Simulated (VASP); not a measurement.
# Mg (Fm-3m) in VASP: notebook

The runs below take Mg through relaxation of cell and atoms, with PBE.

Program: VASP 6.6.1. These are calculated values, not measurements. Logs are shortened: lines on timing, memory, paths and dates and some standing lists are left out, and cuts for length are marked.

## (1) The cell of the first run

The structure is cubic, space group Fm-3m (No. 225). Conventional cell: a = 3.803 Å, b = 3.803 Å, c = 3.803 Å, α = 90.00°, β = 90.00°, γ = 90.00°. Mg (site symmetry m-3m) has 12 Mg at 2.69 Å within 3.5 Å.

This isn't the form of Mg at room conditions, which is hcp.

## (2) Relaxation of cell and atoms, PBE, target pressure 50 GPa, at which the enthalpy is minimised

INCAR reads:

```
SYSTEM = Mg
  PREC = Accurate
  ENCUT = 600
  EDIFF = 1E-6
  ISMEAR = -1
  SIGMA = 0.1
  LREAL = .FALSE.
  LASPH = .TRUE.
  NELM = 80
  ALGO = Normal
  ISIF = 3
  LWAVE = .FALSE.
  LCHARG = .FALSE.
  GGA = PE
  IBRION = 2
  NSW = 32
  EDIFFG = -0.005
  PSTRESS = 500.0
```

KPOINTS reads:

```
regular mesh
0
G
  17 17 17
  0 0 0
```

POSCAR reads:

```
Mg
1.0
    0.0000000000      1.9015423035      1.9015423035
    1.9015423035      0.0000000000      1.9015423035
    1.9015423035      1.9015423035      0.0000000000
Mg
1
Direct
    0.0000000000      0.0000000000      0.0000000000
```

Potentials or basis: VASP PAW PBE potentials, release 64 (Mg).

Command:

```bash
$ cat potpaw_PBE.64/Mg/POTCAR > POTCAR
$ mpirun -np 1 vasp_std > vasp.out
```

OUTCAR:

```text
SYSTEM = Mg
   PREC = Accurate
   ENCUT = 600
   EDIFF = 1E-6
   ISMEAR = -1
   LREAL = .FALSE.
   LASPH = .TRUE.
   NELM = 80
   ISIF = 3
   GGA = PE
   IBRION = 2
   NSW = 32
   EDIFFG = -0.005
   PSTRESS = 500.0

 ion  position               nearest neighbor table
   1  0.000  0.000  0.000-

  LATTYP: Found a face centered cubic cell.
 ALAT       =     3.8030846070

  Lattice vectors:

 A1 = (   0.0000000000,   1.9015423035,   1.9015423035)
 A2 = (   1.9015423035,   0.0000000000,   1.9015423035)
 A3 = (   1.9015423035,   1.9015423035,   0.0000000000)

Analysis of symmetry for initial positions (statically):
=====================================================================
 Subroutine PRICEL returns:
 Original cell was already a primitive cell.

 Routine SETGRP: Setting up the symmetry group for a
 face centered cubic supercell.

 Subroutine GETGRP returns: Found 48 space group operations
 (whereof 48 operations were pure point group operations)
 out of a pool of 48 trial point group operations.

The static configuration has the point symmetry O_h .

Analysis of symmetry for dynamics (positions and initial velocities):
=====================================================================
 Subroutine PRICEL returns:
 Original cell was already a primitive cell.

 Routine SETGRP: Setting up the symmetry group for a
 face centered cubic supercell.

 Subroutine GETGRP returns: Found 48 space group operations
 (whereof 48 operations were pure point group operations)
 out of a pool of 48 trial point group operations.

The dynamic configuration has the point symmetry O_h .

 Subroutine INISYM returns: Found 48 space group operations
 (whereof 48 operations are pure point group operations),
 and found     1 'primitive' translations

----------------------------------------------------------------------------------------

                                     Primitive cell

  volume of cell :      13.7514

  direct lattice vectors                    reciprocal lattice vectors
     0.000000000  1.901542304  1.901542304    -0.262944453  0.262944453  0.262944453
     1.901542304  0.000000000  1.901542304     0.262944453 -0.262944453  0.262944453
     1.901542304  1.901542304  0.000000000     0.262944453  0.262944453 -0.262944453

  length of vectors
     2.689186915  2.689186915  2.689186915     0.455433151  0.455433151  0.455433151

  position of ions in fractional coordinates (direct lattice)
     0.000000000  0.000000000  0.000000000

  ion indices of the primitive-cell ions
   primitive index   ion index
                 1           1

----------------------------------------------------------------------------------------

 KPOINTS: regular mesh

Automatic generation of k-mesh.
 Grid dimensions read from file:
 generate k-points for:   17   17   17

 Generating k-lattice:

  Cartesian coordinates                     Fractional coordinates (reciprocal lattice)
    -0.015467321  0.015467321  0.015467321     0.058823529  0.000000000  0.000000000
     0.015467321 -0.015467321  0.015467321     0.000000000  0.058823529  0.000000000
     0.015467321  0.015467321 -0.015467321     0.000000000  0.000000000  0.058823529

  Length of vectors
     0.026790185  0.026790185  0.026790185

  Shift w.r.t. Gamma in fractional coordinates (k-lattice)
     0.000000000  0.000000000  0.000000000

 Subroutine IBZKPT returns following result:
 ===========================================

 Found    165 irreducible k-points:

 Following reciprocal coordinates:
            Coordinates               Weight
  0.000000  0.000000  0.000000      1.000000
  0.058824  0.000000  0.000000      8.000000
  0.117647  0.000000  0.000000      8.000000
  0.176471  0.000000  0.000000      8.000000
  0.235294  0.000000  0.000000      8.000000
  0.294118  0.000000  0.000000      8.000000
[... 16 lines left out ...]
 -0.176471  0.058824  0.000000     24.000000
 -0.117647  0.058824  0.000000     24.000000
 [... further k-points ...]
   k-points           NKPTS =    165   k-points in BZ     NKDIM =    165   number of bands    NBANDS=      5
   number of dos      NEDOS =    301   number of ions     NIONS =      1
   total plane-waves  NPLWV =  13824
   dimension x,y,z NGX =    24 NGY =   24 NGZ =   24
   dimension x,y,z NGXF=    48 NGYF=   48 NGZF=   48
   ions per type =               1
   NGX,Y,Z   is equivalent  to a cutoff of  14.84, 14.84, 14.84 a.u.
   NGXF,Y,Z  is equivalent  to a cutoff of  29.67, 29.67, 29.67 a.u.
 SYSTEM =  Mg
   PREC   = accura    normal or accurate (medium, high low for compatibility)
   ISTART =      0    job   : 0-new  1-cont  2-samecut
   ICHARG =      2    charge: 1-file 2-atom 10-const
   ISPIN  =      1    spin polarized calculation?
   LNONCOLLINEAR =      F non collinear calculations
   LSORBIT =      F    spin-orbit coupling
   LASPH  =      T    aspherical Exc in radial PAW
   ENCUT  =  600.0 eV  44.10 Ry    6.64 a.u.   5.37  5.37  5.37*2*pi/ulx,y,z
   NELM   =     80;   NELMIN=  2; NELMDL= -5     # of ELM steps
   EDIFF  = 0.1E-05   stopping-criterion for ELM
   LREAL  =      F    real-space projection
   EDIFFG = -.5E-02   stopping-criterion for IOM
   NSW    =     32    number of steps for IOM
   IBRION =      2    ionic relax: 0-MD 1-quasi-New 2-CG
   NFREE  =      1    steps in history (QN), initial steepest desc. (CG)
   ISIF   =      3    stress and relaxation
   ISYM   =      2    0-nonsym 1-usesym 2-fastsym
   POTIM  = 0.5000    time-step for ionic-motion
   TEBEG  =    0.0;   TEEND  =   0.0 temperature during run
   PSTRESS=  500.0 pullay stress
   NELECT =       2.0000    total number of electrons
   NUPDOWN=      -1.0000    fix difference up-down
   EMIN   =  10.00;   EMAX   =-10.00  energy-range for DOS
   EFERMI =   0.00;   METHOD = LEGACY
   ISMEAR =    -1;   SIGMA  =   0.10  broadening in eV -4-tet -1-fermi 0-gaus
   EFERMI_NEDOS =   21; number of points for ismear=-14 and -15
   IALGO  =     38    algorithm
   IMIX   =      4    mixing-type and parameters
     AMIX     =   0.40;   BMIX     =  1.00
     AMIX_MAG =   1.60;   BMIX_MAG =  1.00
  volume/ion in A,a.u.               =      13.75        92.80
  Fermi-wavevector in a.u.,A,eV,Ry     =   0.860932  1.626926 10.084691  0.741204
  Thomas-Fermi vector in A             =   1.978510
   LORBIT       =      0    0 simple, 1 ext, 2 COOP (PROOUT), +10 PAW based schemes
   GGA     = PE    functional components
   LHFCALC =     F    Hartree Fock is set to
   AEXX    =    0.0000 exact exchange contribution
   IVDW    =     0    specifies the selected vdW correction
   LEPSILON=     F    determine dielectric tensor
   LRPA    =     F    only Hartree local field effects (RPA)
 conjugate gradient relaxation of ions
 non-spin polarized calculation
  energy-cutoff  :      600.00
  volume of cell :       13.75
 maximum number of plane-waves:       474
 NGX is ok and might be reduce to    24

--------------------------------------- Ionic step        1  -------------------------------------------

 number of electron       2.0000000 magnetization

 Free energy of the ion-electron system (eV)
  ---------------------------------------------------
  ext. energy  EPLUGINS =         0.00000000
  ---------------------------------------------------
  free energy    TOTEN  =        -0.53848229 eV

  energy without entropy =       -0.52697604  energy(sigma->0) =       -0.53272916

------------------------ aborting loop because EDIFF is reached ----------------------------------------

  FORCE on cell =-STRESS in cart. coord.  units (eV):
  Direction    XX          YY          ZZ          XY          YZ          ZX
  --------------------------------------------------------------------------------------
  -------------------------------------------------------------------------------------
  Total        4.3404049      4.3404049      4.3404049      0.0000000     -0.0000000      0.0000000
  in kB      505.6998883    505.6998883    505.6998883      0.0000000     -0.0000000      0.0000000
  external PRESSURE =       5.6998883 kB  Pullay stress =     500.0000000 kB
[... 59 lines left out ...]
  enthalpy is  TOTEN    =         3.7530747098 eV   P V=        4.3219400316

--------------------------------------- Ionic step        3  -------------------------------------------

 number of electron       2.0000000 magnetization

 Free energy of the ion-electron system (eV)
  ---------------------------------------------------
  ext. energy  EPLUGINS =         0.00000000
  ---------------------------------------------------
  free energy    TOTEN  =        -0.55098120 eV

  energy without entropy =       -0.53945228  energy(sigma->0) =       -0.54521674

 E-fermi :   5.9487     XC(G=0): -10.2317

 val. band max:        5.9387786153   @ k =  -0.4118   0.1176   0.0000
 cond. band min:       5.9828905329   @ k =  -0.4118   0.4706   0.0588
 fundamental gap:      0.0441119176
 Fermi energy:         5.9487007641

 k-point     1 :       0.0000    0.0000    0.0000
  band No.  band energies     occupation
      1      -3.4669      2.00000
      2      21.8455      0.00000
      3      21.8455      0.00000
      4      21.8455      0.00000
      5      24.9240      0.00000

 k-point     2 :       0.0588    0.0000    0.0000
  band No.  band energies     occupation
      1      -3.3581      2.00000
      2      20.3772      0.00000
      3      21.7622      0.00000
      4      21.7622      0.00000
      5      25.6053      0.00000
[... 169 lines left out ...]
 k-point    24 :      -0.1176    0.0588    0.0000
  band No.  band energies     occupation
      1      -2.7816      2.00000
      2      17.0693      0.00000
      3      19.9138      0.00000
      4      22.2912      0.00000
      5      25.8870      0.00000

 [... further k-points ...]
[... 5 lines left out ...]
  --------------------------------------------------------------------------------------
  -------------------------------------------------------------------------------------
  Total        4.3047482      4.3047482      4.3047482      0.0000000      0.0000000     -0.0000000
  in kB      500.0971437    500.0971437    500.0971437      0.0000000      0.0000000     -0.0000000
  external PRESSURE =       0.0971437 kB  Pullay stress =     500.0000000 kB
[... 16 lines left out ...]
  FREE ENERGIE OF THE ION-ELECTRON SYSTEM (eV)
  ---------------------------------------------------
  free  energy   TOTEN  =        -0.5509812002 eV

  energy  without entropy=       -0.5394522772  energy(sigma->0) =       -0.54521674

  enthalpy is  TOTEN    =         3.7529308164 eV   P V=        4.3039120166

 reached required accuracy - stopping structural energy minimisation
```

Run time: 9.5 s. Hardware: 1 thread of AMD EPYC 9R45 (Zen 5), shared host; peak memory 0.12 GiB.

Results:

* Free energy: -0.5510 eV
* Relaxed volume: 13.79 Å³/atom
* Relaxed cell: a = 2.692 Å, b = 2.692 Å, c = 2.692 Å, α = 60.00°, β = 60.00°, γ = 60.00°
* Space group after relaxing (to 0.1 Å): Fm-3m (No. 225)
* Energy change on relaxing (the run minimises the enthalpy): -12.5 meV/atom
* Ionic steps: 3
* Pressure after relaxing: 50.0 GPa
* Band gap on the k mesh: zero (bands 1 and 2 overlap by 2.33 eV)

Step by step:
```tsv
step	energy change (eV)	largest force (eV/Å)	pressure (GPa)	volume (Å³)
1	0.0000	0.0000	50.57	13.75
2	-0.0304	0.0000	49.21	13.85
3	-0.0125	0.0000	50.01	13.79
```

Final structure:
```
Mg
1.0
     0.00000    1.90338    1.90338
     1.90338    0.00000    1.90338
     1.90338    1.90338    0.00000
Mg
1
Direct
  0.00000 0.00000 0.00000
```

Caveat: the cell is relaxed towards a set pressure, so the run minimises the enthalpy, not the energy.

## (3) Relaxation of cell and atoms, PBE

This run uses another cell than the first one, of 22.94 Å³/atom.

INCAR reads:

```
  PREC = Accurate
  ENCUT = 600
  EDIFF = 1E-6
  ISMEAR = -1
  SIGMA = 0.1
  LREAL = False
  LASPH = True
  NELM = 80
  ALGO = Normal
  ISIF = 3
  LWAVE = False
  LCHARG = False
  GGA = PE
  IBRION = 2
  NSW = 60
  EDIFFG = -0.005
```

KPOINTS reads:

```
regular mesh
0
Gamma
  15 15 15
```

POSCAR reads:

```
Mg
1.0
    0.0000000000      2.2550831578      2.2550831578
    2.2550831578      0.0000000000      2.2550831578
    2.2550831578      2.2550831578      0.0000000000
Mg
1
Direct
    0.0000000000      0.0000000000      0.0000000000
```

Potentials or basis: VASP PAW PBE potentials, release 64 (Mg).

Command:

```bash
$ cat potpaw_PBE.64/Mg/POTCAR > POTCAR
$ mpirun -np 1 vasp_std > vasp.out
```

It took 12 s on 1 thread of AMD EPYC 9R45 (Zen 5), shared host; peak memory 0.14 GiB.

The run converged. Its results:

| Quantity | Value |
| --- | --- |
| Free energy | -1.5007 eV |
| Relaxed volume | 23.06 Å³/atom |
| Relaxed cell | a = 3.195 Å, b = 3.195 Å, c = 3.195 Å, α = 60.00°, β = 60.00°, γ = 60.00° |
| Space group after relaxing (to 0.1 Å) | Fm-3m (No. 225) |
| Energy gained by relaxing | 0.1 meV/atom |
| Ionic steps | 3 |
| Pressure after relaxing | 0.0 GPa |
| Band gap on the k mesh | zero (bands 1 and 2 overlap by 2.22 eV) |

Final structure:
```xyz
1
Lattice="0.0000 2.2592 2.2592 2.2592 0.0000 2.2592 2.2592 2.2592 0.0000" Properties=species:S:1:pos:R:3 pbc="T T T"
Mg    0.0000    0.0000    0.0000
```

Levels at points of the mesh, in eV from the Fermi level:
| k point | band 1 | band 2 | band 3 | band 4 |
| --- | --- | --- | --- | --- |
| (0.00, 0.00, 0.00) | -6.88 | 12.36 | 12.36 | 12.36 |

The gap in the log of VASP goes by the Fermi energy; the results here count the filled bands.